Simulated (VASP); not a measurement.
# MgS (F-43m) in VASP: further runs

MgS is run at these levels: PBEsol; tasks: single point.

Everything below comes from runs of VASP 6.6.1. Logs are shortened: lines on timing, memory, paths and dates and some standing lists are left out, and cuts for length are marked.

## (1) The cell of the first run

It takes space group F-43m (No. 216, cubic). The conventional cell has a = 5.652 Å, b = 5.652 Å, c = 5.652 Å, α = 90.00°, β = 90.00°, γ = 90.00°. Mg (site symmetry -43m) has 4 S at 2.45 Å within 3.2 Å. Within 3.2 Å of S (site symmetry -43m) lie 4 Mg at 2.45 Å.

## (2) Single point, PBEsol

INCAR reads:

```
SYSTEM = MgS
PREC = Accurate ; ENCUT = 600
EDIFF = 1E-6 ; ISMEAR = 0
SIGMA = 0.02 ; LREAL = .FALSE.
LASPH = .TRUE. ; NELM = 120
ALGO = Normal ; ISIF = 2
LWAVE = .FALSE. ; LCHARG = .FALSE.
GGA = PS ; NBANDS = 16
GGA_COMPAT = .FALSE.
```

KPOINTS reads:

```
Automatic mesh
0
G
  6 4 6
  0 0 0
```

POSCAR reads:

```
MgS
1.0
    3.9962472036      0.0000000000      0.0000000000
    0.0000000000      5.6515469732      0.0000000000
    0.0000000000      0.0000000000      3.9962472036
Mg S
2 2
Direct
    0.0000000000      0.0000000000      0.0000000000
    0.5000000000      0.5000000000      0.5000000000
    0.5000000000      0.2500000000      0.0000000000
    0.0000000000      0.7500000000      0.5000000000
```

Potentials or basis: VASP PAW PBE potentials, release 64 (Mg, S).

Launch:

```
$ cat potpaw_PBE.64/Mg/POTCAR potpaw_PBE.64/S/POTCAR > POTCAR
$ mpirun -np 1 vasp_std > vasp.out
```

OUTCAR:

```text
SYSTEM = MgS
   PREC = Accurate
   ENCUT = 600
   EDIFF = 1E-6
   ISMEAR = 0
   LREAL = .FALSE.
   LASPH = .TRUE.
   NELM = 120
   ISIF = 2
   GGA = PS

 ion  position               nearest neighbor table
   1  0.000  0.000  0.000-   3 2.45   4 2.45   4 2.45   3 2.45
   2  0.500  0.500  0.500-   3 2.45   4 2.45   3 2.45   4 2.45
   3  0.500  0.250  0.000-   1 2.45   2 2.45   2 2.45   1 2.45
   4  0.000  0.750  0.500-   1 2.45   2 2.45   1 2.45   2 2.45

  LATTYP: Found a simple tetragonal cell.
 ALAT       =     3.9962472036
 C/A-ratio  =     1.4142135572

  Lattice vectors:

 A1 = (  -3.9962472036,   0.0000000000,   0.0000000000)
 A2 = (   0.0000000000,   0.0000000000,   3.9962472036)
 A3 = (   0.0000000000,   5.6515469732,   0.0000000000)

Analysis of symmetry for initial positions (statically):
=====================================================================
 Subroutine PRICEL returns following result:

  LATTYP: Found a face centered cubic cell.
 ALAT       =     5.6515469836

  Lattice vectors:

 A1 = (  -1.9981236018,   2.8257734866,   1.9981236018)
 A2 = (   0.0000000000,   0.0000000000,   3.9962472036)
 A3 = (   1.9981236018,   2.8257734866,   1.9981236018)

   2 primitive cells build up your supercell.

 Routine SETGRP: Setting up the symmetry group for a
 simple tetragonal supercell.

 Subroutine GETGRP returns: Found  8 space group operations
 (whereof  8 operations were pure point group operations)
 out of a pool of 16 trial point group operations.

The static configuration has the point symmetry D_2d.

Analysis of symmetry for dynamics (positions and initial velocities):
=====================================================================
 Subroutine PRICEL returns following result:

  LATTYP: Found a face centered cubic cell.
 ALAT       =     5.6515469836

  Lattice vectors:

 A1 = (  -1.9981236018,   2.8257734866,   1.9981236018)
 A2 = (   0.0000000000,   0.0000000000,   3.9962472036)
 A3 = (   1.9981236018,   2.8257734866,   1.9981236018)

   2 primitive cells build up your supercell.

 Routine SETGRP: Setting up the symmetry group for a
 simple tetragonal supercell.

 Subroutine GETGRP returns: Found  8 space group operations
 (whereof  8 operations were pure point group operations)
 out of a pool of 16 trial point group operations.

[... 99 lines left out ...]
   NELM   =    120;   NELMIN=  2; NELMDL= -5     # of ELM steps
   EDIFF  = 0.1E-05   stopping-criterion for ELM
   LREAL  =      F    real-space projection
   EDIFFG = 0.1E-04   stopping-criterion for IOM
   NSW    =      0    number of steps for IOM
   IBRION =     -1    ionic relax: 0-MD 1-quasi-New 2-CG
   NFREE  =      0    steps in history (QN), initial steepest desc. (CG)
   ISIF   =      2    stress and relaxation
   ISYM   =      2    0-nonsym 1-usesym 2-fastsym
   POTIM  = 0.5000    time-step for ionic-motion
   TEBEG  =    0.0;   TEEND  =   0.0 temperature during run
   PSTRESS=    0.0 pullay stress
   NELECT =      16.0000    total number of electrons
   NUPDOWN=      -1.0000    fix difference up-down
   EMIN   =  10.00;   EMAX   =-10.00  energy-range for DOS
   EFERMI =   0.00;   METHOD = LEGACY
   ISMEAR =     0;   SIGMA  =   0.02  broadening in eV -4-tet -1-fermi 0-gaus
   EFERMI_NEDOS =   21; number of points for ismear=-14 and -15
   IALGO  =     38    algorithm
   IMIX   =      4    mixing-type and parameters
     AMIX     =   0.40;   BMIX     =  1.00
     AMIX_MAG =   1.60;   BMIX_MAG =  1.00
  volume/ion in A,a.u.               =      22.56       152.27
  Fermi-wavevector in a.u.,A,eV,Ry     =   0.919653  1.737893 11.507294  0.845762
  Thomas-Fermi vector in A             =   2.044871
   LORBIT       =      0    0 simple, 1 ext, 2 COOP (PROOUT), +10 PAW based schemes
   GGA     = PS    functional components
   LHFCALC =     F    Hartree Fock is set to
   AEXX    =    0.0000 exact exchange contribution
   IVDW    =     0    specifies the selected vdW correction
   LEPSILON=     F    determine dielectric tensor
   LRPA    =     F    only Hartree local field effects (RPA)
 non-spin polarized calculation
 Gauss-broadening in eV      SIGMA  =   0.02
  energy-cutoff  :      600.00
  volume of cell :       90.26
 maximum number of plane-waves:      3080
 NGX is ok and might be reduce to    32

 number of electron      16.0000001 magnetization

 Free energy of the ion-electron system (eV)
  ---------------------------------------------------
  ext. energy  EPLUGINS =         0.00000000
  ---------------------------------------------------
  free energy    TOTEN  =       -17.83575875 eV

  energy without entropy =      -17.83575875  energy(sigma->0) =      -17.83575875

 E-fermi :   1.1603     XC(G=0):  -8.5978

 val. band max:        1.0353311214   @ k =   0.0000   0.0000   0.0000
 cond. band min:       4.3581499850   @ k =   0.0000   0.0000   0.0000
 fundamental gap:      3.3228188636
 Fermi energy:         1.1603175948

 k-point     1 :       0.0000    0.0000    0.0000
  band No.  band energies     occupation
      1     -10.2520      2.00000
      2      -9.3239      2.00000
      3      -1.8321      2.00000
      4      -0.0200      2.00000
      5      -0.0200      2.00000
      6       1.0353      2.00000
[... 433 lines left out ...]
      3      -1.4174      2.00000
      4      -1.4141      2.00000
      5      -1.0026      2.00000
      6      -0.1108      2.00000
[... 8 lines left out ...]
     15      10.6451      0.00000
     16      11.0753      0.00000

 [... further k-points ...]

------------------------ aborting loop because EDIFF is reached ----------------------------------------

  FORCE on cell =-STRESS in cart. coord.  units (eV):
  Direction    XX          YY          ZZ          XY          YZ          ZX
  --------------------------------------------------------------------------------------
  -------------------------------------------------------------------------------------
  Total       -0.0316785     -0.0360685     -0.0316785      0.0000000      0.0000000      0.0000000
  in kB       -0.5623448     -0.6402748     -0.5623448      0.0000000      0.0000000      0.0000000
  external PRESSURE =      -0.5883214 kB  Pullay stress =       0.0000000 kB

 VOLUME and BASIS-vectors are now :
 -----------------------------------------------------------------------------
  energy-cutoff  :      600.00
  volume of cell :       90.26
      direct lattice vectors                 reciprocal lattice vectors
     3.996247204  0.000000000  0.000000000     0.250234770  0.000000000  0.000000000
     0.000000000  5.651546973  0.000000000     0.000000000  0.176942703  0.000000000
     0.000000000  0.000000000  3.996247204     0.000000000  0.000000000  0.250234770

 POSITION                                       TOTAL-FORCE (eV/Angst)
 -----------------------------------------------------------------------------------
      0.00000      0.00000      0.00000        -0.000000     -0.000000     -0.000000
      1.99812      2.82577      1.99812        -0.000000     -0.000000     -0.000000
      1.99812      1.41289      0.00000        -0.000000      0.000000      0.000000
      0.00000      4.23866      1.99812         0.000000      0.000000     -0.000000
 -----------------------------------------------------------------------------------
    total drift:                                0.000000      0.000000      0.000000

  FREE ENERGIE OF THE ION-ELECTRON SYSTEM (eV)
  ---------------------------------------------------
  free  energy   TOTEN  =       -17.8357587538 eV

  energy  without entropy=      -17.8357587538  energy(sigma->0) =      -17.83575875
```

It took 63 s on 1 thread of Intel Xeon (Emerald Rapids), shared host; peak memory 0.23 GiB.

What came out:

```
Free energy            : -17.8358 eV
Pressure               : -0.1 GPa
Band gap on the k mesh : 3.32 eV
```

Caveat: the PAW data sets were made with another functional, which shifts forces and pressure a little.

## (3) Single point, PBEsol

INCAR reads:

```
PREC = Accurate ; ENCUT = 600
EDIFF = 1E-6 ; ISMEAR = 0
SIGMA = 0.1 ; LREAL = False
LASPH = True ; NELM = 120
ALGO = Normal ; ISIF = 2
LWAVE = False ; LCHARG = False
GGA = PS ; NBANDS = 16
GGA_COMPAT = False
```

KPOINTS reads:

```
Automatic mesh
0
Gamma
  4 4 4
```

POSCAR reads:

```
MgS
1.0
    3.9962471997      0.0000000000      0.0000000000
    0.0000000000      5.6515469732      0.0000000000
    0.0000000000      0.0000000000      3.9962472074
Mg S
2 2
Direct
    0.0000000000      0.0000000000      0.0000000000
    0.5000000000      0.5000000000      0.4999970000
    0.5000000000      0.2500000000      0.0000000000
    0.0000000000      0.7500000000      0.4999970000
```

Potentials or basis: VASP PAW PBE potentials, release 64 (Mg, S).

Launch:

```
$ cat potpaw_PBE.64/Mg/POTCAR potpaw_PBE.64/S/POTCAR > POTCAR
$ mpirun -np 1 vasp_std > vasp.out
```

Run time: 20 s. Hardware: 1 thread of Intel Xeon 8481C, shared host; peak memory 0.23 GiB.

Results (log left out):

| Item | Value |
| --- | --- |
| Free energy | -17.8254 eV |
| Pressure | 0.0 GPa |
| Band gap on the k mesh | 3.32 eV |

Levels at points of the mesh, in eV from the valence-band top:
```
           k point  band 4  band 5  band 6  band 7  band 8  band 9  band 10  band 11  band 12  band 13
(0.00, 0.00, 0.00)   -1.06   -1.06    0.00    0.00    0.00    3.32     3.70     5.55     7.88     7.88
(0.50, 0.00, 0.00)   -2.48   -1.43   -1.43   -0.35   -0.35    6.27     6.27     6.71     6.71     7.90
(0.00, 0.50, 0.00)   -1.79   -0.58   -0.58   -0.58   -0.58    5.03     5.03     6.44     6.44     8.31
(0.50, 0.50, 0.00)   -3.20   -0.33   -0.33   -0.33   -0.33    5.01     5.01     7.55     7.55     7.55
(0.50, 0.00, 0.50)   -2.87   -1.06   -1.06   -1.06   -1.06    3.70     3.70     5.55     5.55    11.08
(0.50, 0.50, 0.50)   -2.33   -1.89   -1.89   -1.37   -1.37    5.39     5.39     7.91     7.91     8.07
```

Caveat: the PAW data sets were made with another functional, which shifts forces and pressure a little. A k mesh can miss the band edges.

## (4) Single point, PBEsol

INCAR reads:

```
PREC = Accurate
ENCUT = 600
EDIFF = 1E-6
ISMEAR = 0
SIGMA = 0.02
LREAL = False
LASPH = True
NELM = 120
ALGO = Normal
ISIF = 2
LWAVE = False
LCHARG = False
GGA = PS
NBANDS = 16
GGA_COMPAT = False
```

KPOINTS reads:

```
regular mesh
0
Gamma
  6 4 6
```

POSCAR is that of step 3.

Launch:

```
$ cat potpaw_PBE.64/Mg/POTCAR potpaw_PBE.64/S/POTCAR > POTCAR
$ mpirun -np 1 vasp_std > vasp.out
```

Run time: 40 s. Hardware: 1 thread of Intel Xeon 8481C, shared host; peak memory 0.24 GiB.

The run converged. Its results:

| Item | Value |
| --- | --- |
| Free energy | -17.8358 eV |
| Pressure | -0.1 GPa |
| Band gap on the k mesh | 3.32 eV |

Levels at points of the mesh, in eV from the valence-band top:
```csv
k point,band 4,band 5,band 6,band 7,band 8,band 9,band 10,band 11,band 12,band 13
"(0.00, 0.00, 0.00)",-1.06,-1.06,0.00,0.00,0.00,3.32,3.71,5.55,7.89,7.89
"(0.50, 0.00, 0.00)",-2.48,-1.43,-1.43,-0.35,-0.35,6.28,6.28,6.71,6.71,7.90
"(0.00, 0.50, 0.00)",-1.79,-0.58,-0.58,-0.58,-0.58,5.03,5.03,6.45,6.45,8.31
"(0.50, 0.50, 0.00)",-3.20,-0.33,-0.33,-0.33,-0.33,5.01,5.01,7.55,7.55,7.55
"(0.50, 0.00, 0.50)",-2.87,-1.06,-1.06,-1.06,-1.06,3.71,3.71,5.55,5.55,11.08
"(0.50, 0.50, 0.50)",-2.33,-1.89,-1.89,-1.37,-1.37,5.39,5.39,7.92,7.92,8.08
```

Caveat: the PAW data sets were made with another functional, which shifts forces and pressure a little.
